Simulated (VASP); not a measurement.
# Ga (Pm-3m) in VASP: relaxation of cell and atoms with LDA

Aim: the relaxation of cell and atoms of Ga with LDA.

Everything below comes from runs of VASP 6.6.1. Logs are shortened: lines on timing, memory, paths and dates and some standing lists are left out, and cuts for length are marked.

## 1. The cell of the first run

The structure is cubic, space group Pm-3m (No. 221). Conventional cell: a = 2.766 Å, b = 2.766 Å, c = 2.766 Å, α = 90.00°, β = 90.00°, γ = 90.00°. Within 3.6 Å of Ga (site symmetry m-3m) lie 6 Ga at 2.77 Å.

This isn't the form of Ga at room conditions, which is orthorhombic.

## 2. Relaxation of cell and atoms, LDA

INCAR reads:

```
SYSTEM = Ga
PREC = Accurate
ENCUT = 500
EDIFF = 1E-7
ISMEAR = -1
SIGMA = 0.1
LREAL = .False.
LASPH = .True.
NELM = 120
ALGO = Normal
ISIF = 3
LWAVE = .False.
LCHARG = .False.
GGA = CA
IBRION = 2
NSW = 80
EDIFFG = -0.01
GGA_COMPAT = .False.
NELMIN = 4
```

KPOINTS reads:

```
Automatic mesh
0
Gamma
  11 11 11
  0 0 0
```

POSCAR reads:

```
Ga
1.0
    2.7660252371      0.0000000000      0.0000000000
    0.0000000000      2.7660252371      0.0000000000
    0.0000000000      0.0000000000      2.7660252371
Ga
1
Direct
    0.0000000000      0.0000000000      0.0000000000
```

Potentials or basis: VASP PAW LDA potentials, release 64 (Ga_d).

Launch:

```bash
$ cat potpaw_LDA.64/Ga_d/POTCAR > POTCAR
$ mpirun -np 1 vasp_std > vasp.out
```

OUTCAR:

```text
SYSTEM = Ga
   PREC = Accurate
   ENCUT = 500
   EDIFF = 1E-7
   ISMEAR = -1
   LREAL = .False.
   LASPH = .True.
   NELM = 120
   ISIF = 3
   GGA = CA
   IBRION = 2
   NSW = 80
   EDIFFG = -0.01
   NELMIN = 4

 ion  position               nearest neighbor table
   1  0.000  0.000  0.000-

  LATTYP: Found a simple cubic cell.
 ALAT       =     2.7660252371

  Lattice vectors:

 A1 = (   2.7660252371,   0.0000000000,   0.0000000000)
 A2 = (   0.0000000000,   2.7660252371,   0.0000000000)
 A3 = (   0.0000000000,   0.0000000000,   2.7660252371)

Analysis of symmetry for initial positions (statically):
=====================================================================
 Subroutine PRICEL returns:
 Original cell was already a primitive cell.

 Routine SETGRP: Setting up the symmetry group for a
 simple cubic supercell.

 Subroutine GETGRP returns: Found 48 space group operations
 (whereof 48 operations were pure point group operations)
 out of a pool of 48 trial point group operations.

The static configuration has the point symmetry O_h .

Analysis of symmetry for dynamics (positions and initial velocities):
=====================================================================
 Subroutine PRICEL returns:
 Original cell was already a primitive cell.

 Routine SETGRP: Setting up the symmetry group for a
 simple cubic supercell.

 Subroutine GETGRP returns: Found 48 space group operations
 (whereof 48 operations were pure point group operations)
 out of a pool of 48 trial point group operations.

The dynamic configuration has the point symmetry O_h .

 Subroutine INISYM returns: Found 48 space group operations
 (whereof 48 operations are pure point group operations),
 and found     1 'primitive' translations

----------------------------------------------------------------------------------------

                                     Primitive cell

  volume of cell :      21.1626

  direct lattice vectors                    reciprocal lattice vectors
     2.766025237  0.000000000  0.000000000     0.361529601  0.000000000  0.000000000
     0.000000000  2.766025237  0.000000000     0.000000000  0.361529601  0.000000000
     0.000000000  0.000000000  2.766025237     0.000000000  0.000000000  0.361529601

  length of vectors
     2.766025237  2.766025237  2.766025237     0.361529601  0.361529601  0.361529601

  position of ions in fractional coordinates (direct lattice)
     0.000000000  0.000000000  0.000000000

  ion indices of the primitive-cell ions
   primitive index   ion index
                 1           1

----------------------------------------------------------------------------------------

 KPOINTS: Automatic mesh

Automatic generation of k-mesh.
 Grid dimensions read from file:
 generate k-points for:   11   11   11

 Generating k-lattice:

  Cartesian coordinates                     Fractional coordinates (reciprocal lattice)
     0.032866327  0.000000000  0.000000000     0.090909091  0.000000000  0.000000000
     0.000000000  0.032866327  0.000000000     0.000000000  0.090909091  0.000000000
     0.000000000  0.000000000  0.032866327     0.000000000  0.000000000  0.090909091

  Length of vectors
     0.032866327  0.032866327  0.032866327

  Shift w.r.t. Gamma in fractional coordinates (k-lattice)
     0.000000000  0.000000000  0.000000000

 Subroutine IBZKPT returns following result:
 ===========================================

 Found     56 irreducible k-points:

 Following reciprocal coordinates:
            Coordinates               Weight
  0.000000  0.000000  0.000000      1.000000
  0.090909  0.000000  0.000000      6.000000
  0.181818  0.000000  0.000000      6.000000
  0.272727  0.000000  0.000000      6.000000
  0.363636  0.000000  0.000000      6.000000
  0.454545  0.000000  0.000000      6.000000
[... 16 lines left out ...]
  0.181818  0.090909  0.090909     24.000000
  0.272727  0.090909  0.090909     24.000000
 [... further k-points ...]
   k-points           NKPTS =     56   k-points in BZ     NKDIM =     56   number of bands    NBANDS=     10
   number of dos      NEDOS =    301   number of ions     NIONS =      1
   total plane-waves  NPLWV =   8000
   dimension x,y,z NGX =    20 NGY =   20 NGZ =   20
   dimension x,y,z NGXF=    40 NGYF=   40 NGZF=   40
   ions per type =               1
   NGX,Y,Z   is equivalent  to a cutoff of  12.02, 12.02, 12.02 a.u.
   NGXF,Y,Z  is equivalent  to a cutoff of  24.04, 24.04, 24.04 a.u.
 SYSTEM =  Ga
   PREC   = accura    normal or accurate (medium, high low for compatibility)
   ISTART =      0    job   : 0-new  1-cont  2-samecut
   ICHARG =      2    charge: 1-file 2-atom 10-const
   ISPIN  =      1    spin polarized calculation?
   LNONCOLLINEAR =      F non collinear calculations
   LSORBIT =      F    spin-orbit coupling
   LASPH  =      T    aspherical Exc in radial PAW
   ENCUT  =  500.0 eV  36.75 Ry    6.06 a.u.   5.04  5.04  5.04*2*pi/ulx,y,z
   NELM   =    120;   NELMIN=  4; NELMDL= -5     # of ELM steps
   EDIFF  = 0.1E-06   stopping-criterion for ELM
   LREAL  =      F    real-space projection
   EDIFFG = -.1E-01   stopping-criterion for IOM
   NSW    =     80    number of steps for IOM
   IBRION =      2    ionic relax: 0-MD 1-quasi-New 2-CG
   NFREE  =      1    steps in history (QN), initial steepest desc. (CG)
   ISIF   =      3    stress and relaxation
   ISYM   =      2    0-nonsym 1-usesym 2-fastsym
   POTIM  = 0.5000    time-step for ionic-motion
   TEBEG  =    0.0;   TEEND  =   0.0 temperature during run
   PSTRESS=    0.0 pullay stress
   NELECT =      13.0000    total number of electrons
   NUPDOWN=      -1.0000    fix difference up-down
   EMIN   =  10.00;   EMAX   =-10.00  energy-range for DOS
   EFERMI =   0.00;   METHOD = LEGACY
   ISMEAR =    -1;   SIGMA  =   0.10  broadening in eV -4-tet -1-fermi 0-gaus
   EFERMI_NEDOS =   21; number of points for ismear=-14 and -15
   IALGO  =     38    algorithm
   IMIX   =      4    mixing-type and parameters
     AMIX     =   0.40;   BMIX     =  1.00
     AMIX_MAG =   1.60;   BMIX_MAG =  1.00
  volume/ion in A,a.u.               =      21.16       142.81
  Fermi-wavevector in a.u.,A,eV,Ry     =   1.391660  2.629856 26.350642  1.936718
  Thomas-Fermi vector in A             =   2.515478
   LORBIT       =      0    0 simple, 1 ext, 2 COOP (PROOUT), +10 PAW based schemes
   GGA     = CA    functional components
   LHFCALC =     F    Hartree Fock is set to
   AEXX    =    0.0000 exact exchange contribution
   IVDW    =     0    specifies the selected vdW correction
   LEPSILON=     F    determine dielectric tensor
   LRPA    =     F    only Hartree local field effects (RPA)
 conjugate gradient relaxation of ions
 non-spin polarized calculation
  energy-cutoff  :      500.00
  volume of cell :       21.16
 maximum number of plane-waves:       546
   NGX = 11   NGY = 11   NGZ = 11

--------------------------------------- Ionic step        1  -------------------------------------------

 number of electron      12.9999990 magnetization

 Free energy of the ion-electron system (eV)
  ---------------------------------------------------
  ext. energy  EPLUGINS =         0.00000000
  ---------------------------------------------------
  free energy    TOTEN  =        -3.45767629 eV

  energy without entropy =       -3.44144383  energy(sigma->0) =       -3.44956006

------------------------ aborting loop because EDIFF is reached ----------------------------------------

  FORCE on cell =-STRESS in cart. coord.  units (eV):
  Direction    XX          YY          ZZ          XY          YZ          ZX
  --------------------------------------------------------------------------------------
  -------------------------------------------------------------------------------------
  Total       -0.8347173     -0.8347173     -0.8347173     -0.0000000     -0.0000000      0.0000000
  in kB      -63.1948383    -63.1948383    -63.1948383     -0.0000000     -0.0000000      0.0000000
  external PRESSURE =     -63.1948383 kB  Pullay stress =       0.0000000 kB
[... 86 lines left out ...]
  FREE ENERGIE OF THE ION-ELECTRON SYSTEM (eV)
  ---------------------------------------------------
  free  energy   TOTEN  =        -3.5267909317 eV

  energy  without entropy=       -3.5104446499  energy(sigma->0) =       -3.51861779

[... ionic steps 4 to 9 ...]

--------------------------------------- Ionic step       10  -------------------------------------------

 number of electron      12.9999991 magnetization

------------------------ aborting loop because EDIFF is reached ----------------------------------------

  FORCE on cell =-STRESS in cart. coord.  units (eV):
  Direction    XX          YY          ZZ          XY          YZ          ZX
  --------------------------------------------------------------------------------------
  -------------------------------------------------------------------------------------
  Total       -0.0113165     -0.0113165     -0.0113165     -0.0000000     -0.0000000      0.0000000
  in kB       -0.9988544     -0.9988544     -0.9988544     -0.0000000     -0.0000000      0.0000000
  external PRESSURE =      -0.9988544 kB  Pullay stress =       0.0000000 kB
[... 55 lines left out ...]
  energy  without entropy=       -3.5107512874  energy(sigma->0) =       -3.51885889

--------------------------------------- Ionic step       12  -------------------------------------------

 number of electron      12.9999991 magnetization

 Free energy of the ion-electron system (eV)
  ---------------------------------------------------
  ext. energy  EPLUGINS =         0.00000000
  ---------------------------------------------------
  free energy    TOTEN  =        -3.52696889 eV

  energy without entropy =       -3.51075951  energy(sigma->0) =       -3.51886420

 E-fermi :   5.4003     XC(G=0): -11.4479

 val. band max:        5.2439460514   @ k =   0.3636   0.2727   0.0909
 cond. band min:       5.4198773499   @ k =   0.4545   0.4545   0.1818
 fundamental gap:      0.1759312985
 Fermi energy:         5.4003234908

 k-point     1 :       0.0000    0.0000    0.0000
  band No.  band energies     occupation
      1      -9.9678      2.00000
      2      -9.9678      2.00000
      3      -9.3160      2.00000
      4      -9.3160      2.00000
      5      -9.3160      2.00000
      6      -5.8881      2.00000
      7      14.9532      0.00000
      8      14.9532      0.00000
      9      14.9532      0.00000
     10      18.0157      0.00000
[... 287 lines left out ...]
 k-point    24 :       0.2727    0.0909    0.0909
  band No.  band energies     occupation
      1      -9.8846      2.00000
      2      -9.7019      2.00000
      3      -9.4445      2.00000
      4      -9.4356      2.00000
      5      -9.3358      2.00000
      6      -3.8800      2.00000
      7       6.6517      0.00001
      8      14.0684      0.00000
      9      14.8396      0.00000
     10      22.4412      0.00000

 [... further k-points ...]
[... 5 lines left out ...]
  --------------------------------------------------------------------------------------
  -------------------------------------------------------------------------------------
  Total       -0.0082685     -0.0082685     -0.0082685     -0.0000000      0.0000000     -0.0000000
  in kB       -0.7300864     -0.7300864     -0.7300864     -0.0000000      0.0000000     -0.0000000
  external PRESSURE =      -0.7300864 kB  Pullay stress =       0.0000000 kB
[... 16 lines left out ...]
  FREE ENERGIE OF THE ION-ELECTRON SYSTEM (eV)
  ---------------------------------------------------
  free  energy   TOTEN  =        -3.5269688941 eV

  energy  without entropy=       -3.5107595101  energy(sigma->0) =       -3.51886420

 reached required accuracy - stopping structural energy minimisation
```

It took 87 s on 1 thread of Intel Xeon (Emerald Rapids), shared host; peak memory 0.13 GiB.

What came out:

```yaml
Free_energy: -3.5270 eV
Relaxed_volume: 18.15 Å³/atom
Relaxed_cell: a = 2.628 Å, b = 2.628 Å, c = 2.628 Å, α = 90.00°, β = 90.00°, γ = 90.00°
Space_group_after_relaxing_to_0.1_Å: Pm-3m (No. 221)
Energy_gained_by_relaxing: 69.3 meV/atom
Ionic_steps: 12
Pressure_after_relaxing: -0.1 GPa
Band_gap_on_the_k_mesh: zero (an odd number of electrons rules out a gap without spin polarisation)
```

Step by step:
```
step  energy change (eV)  largest force (eV/Å)  pressure (GPa)  volume (Å³)
   1              0.0000                0.0000           -6.32        21.16
   2             -0.0660                0.0000           -1.54        18.71
   3             -0.0691                0.0000           -0.44        18.26
   4             -0.0693                0.0000            0.32        18.09
   5             -0.0693                0.0000           -0.23        18.16
   6             -0.0693                0.0000           -0.11        18.16
   7             -0.0693                0.0000           -0.11        18.15
   8             -0.0693                0.0000           -0.11        18.15
   9             -0.0693                0.0000           -0.11        18.15
  10             -0.0693                0.0000           -0.10        18.15
  11             -0.0693                0.0000           -0.09        18.15
  12             -0.0693                0.0000           -0.07        18.15
```

Final structure:
```xyz
1
Lattice="2.6278 0.0000 0.0000 0.0000 2.6278 0.0000 0.0000 0.0000 2.6278" Properties=species:S:1:pos:R:3 pbc="T T T"
Ga    2.6278    0.0000    0.0000
```

The gap in the log of VASP goes by the Fermi energy; the results here count the filled bands.